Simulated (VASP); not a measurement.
Set up this calculation in VASP 6.6.1, as the native input.

```
Task                   : relaxation of the atoms
Functional             : PBE
Potentials or basis    : VASP PAW PBE potentials, release 64 (Mg, Si)
Cutoff                 : 520 eV
k mesh                 : 2 × 2 × 2, shifted
Occupations            : gaussian, width 0.01 eV
Spin                   : no spin polarisation
Dipole correction      : no
Further INCAR settings : LREAL = Auto; ALGO = Normal; EDIFF = 1e-06; IBRION = 2; EDIFFG = -0.01; NSW = 80
```

The structure of MgSi64 (a cell with a defect) lies in POSCAR:

```
MgSi64
1.0
   10.8620000000      0.0000000000      0.0000000000
    0.0000000000     10.8620000000      0.0000000000
    0.0000000000      0.0000000000     10.8620000000
Mg Si
1 64
Direct
    0.8750000000      0.8750000000      0.8750000000
    0.0000000000      0.0000000000      0.0000000000
    0.0000000000      0.2500000000      0.2500000000
    0.2500000000      0.0000000000      0.2500000000
    0.2500000000      0.2500000000      0.0000000000
    0.1250000000      0.1250000000      0.1250000000
    0.1250000000      0.3750000000      0.3750000000
    0.3750000000      0.1250000000      0.3750000000
    0.3750000000      0.3750000000      0.1250000000
    0.0000000000      0.0000000000      0.5000000000
    0.0000000000      0.2500000000      0.7500000000
    0.2500000000      0.0000000000      0.7500000000
    0.2500000000      0.2500000000      0.5000000000
    0.1250000000      0.1250000000      0.6250000000
    0.1250000000      0.3750000000      0.8750000000
    0.3750000000      0.1250000000      0.8750000000
    0.3750000000      0.3750000000      0.6250000000
    0.0000000000      0.5000000000      0.0000000000
    0.0000000000      0.7500000000      0.2500000000
    0.2500000000      0.5000000000      0.2500000000
    0.2500000000      0.7500000000      0.0000000000
    0.1250000000      0.6250000000      0.1250000000
    0.1250000000      0.8750000000      0.3750000000
    0.3750000000      0.6250000000      0.3750000000
    0.3750000000      0.8750000000      0.1250000000
    0.0000000000      0.5000000000      0.5000000000
    0.0000000000      0.7500000000      0.7500000000
    0.2500000000      0.5000000000      0.7500000000
    0.2500000000      0.7500000000      0.5000000000
    0.1250000000      0.6250000000      0.6250000000
    0.1250000000      0.8750000000      0.8750000000
    0.3750000000      0.6250000000      0.8750000000
    0.3750000000      0.8750000000      0.6250000000
    0.5000000000      0.0000000000      0.0000000000
    0.5000000000      0.2500000000      0.2500000000
    0.7500000000      0.0000000000      0.2500000000
    0.7500000000      0.2500000000      0.0000000000
    0.6250000000      0.1250000000      0.1250000000
    0.6250000000      0.3750000000      0.3750000000
    0.8750000000      0.1250000000      0.3750000000
    0.8750000000      0.3750000000      0.1250000000
    0.5000000000      0.0000000000      0.5000000000
    0.5000000000      0.2500000000      0.7500000000
    0.7500000000      0.0000000000      0.7500000000
    0.7500000000      0.2500000000      0.5000000000
    0.6250000000      0.1250000000      0.6250000000
    0.6250000000      0.3750000000      0.8750000000
    0.8750000000      0.1250000000      0.8750000000
    0.8750000000      0.3750000000      0.6250000000
    0.5000000000      0.5000000000      0.0000000000
    0.5000000000      0.7500000000      0.2500000000
    0.7500000000      0.5000000000      0.2500000000
    0.7500000000      0.7500000000      0.0000000000
    0.6250000000      0.6250000000      0.1250000000
    0.6250000000      0.8750000000      0.3750000000
    0.8750000000      0.6250000000      0.3750000000
    0.8750000000      0.8750000000      0.1250000000
    0.5000000000      0.5000000000      0.5000000000
    0.5000000000      0.7500000000      0.7500000000
    0.7500000000      0.5000000000      0.7500000000
    0.7500000000      0.7500000000      0.5000000000
    0.6250000000      0.6250000000      0.6250000000
    0.6250000000      0.8750000000      0.8750000000
    0.8750000000      0.6250000000      0.8750000000
    0.8750000000      0.8750000000      0.6250000000
```

One way to write it, as run:

INCAR

```
SYSTEM = MgSi64
PREC = Accurate
ENCUT = 520
EDIFF = 1E-6
ISMEAR = 0
SIGMA = 0.01
LREAL = Auto
LASPH = .True.
NELM = 80
ALGO = Normal
ISIF = 2
LWAVE = .False.
LCHARG = .False.
GGA = PE
IBRION = 2
NSW = 80
EDIFFG = -0.01
LUSENCCL = .False.
```

KPOINTS

```
Automatic mesh
0
Gamma
  2 2 2
  0.5 0.5 0.5
```

Potentials or basis: VASP PAW PBE potentials, release 64 (Mg, Si).

The run is started by

```bash
$ cat potpaw_PBE.64/Mg/POTCAR potpaw_PBE.64/Si/POTCAR > POTCAR
$ mpirun -np 1 vasp_std > vasp.out
```

It gave:

The energy gained by relaxing is 11.4 meV/atom. The ionic steps are 10 and the pressure after relaxing is 2.6 GPa. The largest force after relaxing is 0.007 eV/Å.

Run time: 4.2 min on 1 × NVIDIA H100 80GB with 1 thread of Intel(R) Xeon(R) Platinum 8481C CPU @ 2.70GHz (Sapphire Rapids) (shared host), peak memory 1.7 GiB.
